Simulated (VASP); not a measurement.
Here is a VASP 6.6.1 calculation.

Contents of INCAR:

```
SYSTEM = MnF2
PREC = Accurate
ENCUT = 520
EDIFF = 1E-6
ISMEAR = 0
SIGMA = 0.05
LREAL = .FALSE.
LASPH = .TRUE.
NELM = 150
ALGO = Normal
ISIF = 2
LWAVE = .FALSE.
LCHARG = .FALSE.
ISPIN = 2
MAGMOM = 3.62 3.62 -0.02 -0.02 -0.02 -0.02
LORBIT = 11
NUPDOWN = 7.5
LMAXMIX = 4
LDAU = .TRUE.
LDAUTYPE = 2
LDAUL = 2 -1
LDAUU = 4 0
LDAUJ = 0 0
LDAUPRINT = 1
GGA = CA
NBANDS = 40
```

The input KPOINTS:

```
Automatic mesh
0
G
  4 4 6
  0 0 0
```

The input POSCAR:

```
MnF2
1.0
    4.8733996600      0.0000000000      0.0000000000
    0.0000000000      4.8733996600      0.0000000000
    0.0000000000      0.0000000000      3.3098997700
Mn F
2 4
Direct
    0.0000000000      0.0000000000      0.0000000000
    0.5000000000      0.5000000000      0.5000000000
    0.3050000000      0.3050000000      0.0000000000
    0.1950000000      0.8050000000      0.5000000000
    0.6950000000      0.6950000000      0.0000000000
    0.8050000000      0.1950000000      0.5000000000
```

Potentials or basis: VASP PAW LDA potentials, release 64 (Mn_pv, F).

Command:

```bash
$ cat potpaw_LDA.64/Mn_pv/POTCAR potpaw_LDA.64/F/POTCAR > POTCAR
$ mpirun -np 1 vasp_std > vasp.out
```

**Question.** Predict the largest force.

**Answer.** 0.742 eV/Å.

**Question.** Predict the pressure.

**Answer.** -11.8 GPa.

Stress tensor (GPa, compression positive):
```
-12.80   0.00   0.00
  0.00 -12.80   0.00
  0.00   0.00  -9.80
```

Caveat: the cell stands under tension; the total moment is fixed, so each spin has its own Fermi level and the state may be an excited one; the run started ferromagnetic, and an antiferromagnetic order may lie lower in energy. The state reached can hang on the start; a lower one may exist.

The LDA+U single point behind this (6 atoms in its input) took 99 s (wall time) on one MPI rank of Intel Xeon 8481C. The host was shared with other jobs, which can slow a run.
